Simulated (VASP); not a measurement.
A run of VASP 6.6.1 is set up as follows.

Contents of INCAR:

```
PREC = Accurate ; ENCUT = 520
EDIFF = 1E-6 ; ISMEAR = 0
SIGMA = 0.1 ; LREAL = Auto
LASPH = True ; NELM = 80
ALGO = Normal ; ISIF = 2
LWAVE = False ; LCHARG = False
GGA = PS ; NBANDS = 114
```

The input KPOINTS:

```
regular mesh
0
Gamma
  1 1 1
```

File POSCAR:

```
La4BrCl3O4
1.0
    8.1187765177      0.0000000000      0.0000000000
    0.0000000000      8.1187765177      0.0000000000
    0.0000000000      0.0000000000      8.1187765177
Br Cl La O
2 6 8 8
Direct
   -0.0137008328      0.6122698401      0.4534337153
    0.3725953034      0.3199947670      0.3473839924
    0.2908040386      0.1520173634     -0.0391168545
    0.9285785837      1.0417942878      0.6185734992
    0.5659292370      0.4269941404     -0.0486881243
    0.1405145218      0.7649188257      0.7904157709
    0.6447168472      0.4278950150      0.6047327438
    0.4948610165      0.7990340645      0.5683119852
    0.6344570501      0.6711434892      0.2206938442
    0.6614894484      0.1385785158      0.1515038624
    0.3360852456      0.4041791264      0.7229065842
    0.8018002449      0.6978079748      0.7790013663
    0.0270290726      0.3026948697      0.3737404267
    0.9432827697      0.3220449527      0.8862702384
    0.1082642191      0.8509934945      0.1713022888
    0.5128398338      0.0698989557      0.6553031714
    0.7631535351      0.2755023488      0.3212469261
    0.9718567795      0.1642567691      0.1280184271
    0.2730572760      0.7044105707      0.1806183477
    0.6891388115      1.0484880304      0.8279603442
    0.2487644531      0.2221222614      0.6327944843
    0.5689629453      0.9361038555      0.3048349705
   -0.0589709544      0.5460713188      1.0259267492
   -0.2448430494      0.8331225752      1.0284442467
```

Potentials or basis: VASP PAW PBE potentials, release 64 (Br, Cl, La, O).

Run with:

```bash
$ cat potpaw_PBE.64/Br/POTCAR potpaw_PBE.64/Cl/POTCAR potpaw_PBE.64/La/POTCAR potpaw_PBE.64/O/POTCAR > POTCAR
$ mpirun -np 1 vasp_gam > vasp.out
```

Question: Predict the largest force.

Answer: 7.237 eV/Å.

Question: What does it give for the pressure?

Answer: 5.0 GPa.

Stress tensor (GPa, compression positive):
```
 4.76  0.32 -1.34
 0.32  6.79  1.47
-1.34  1.47  3.41
```

Caveat: the k points lie up to 0.77 Å⁻¹ apart; the PAW data sets were made with another functional, which shifts forces and pressure a little.

The PBEsol single point behind this (24 atoms in its input) took 2.5 min of wall time on one MPI rank of Intel Xeon 6975P-C (Granite Rapids). The host was shared with other jobs.
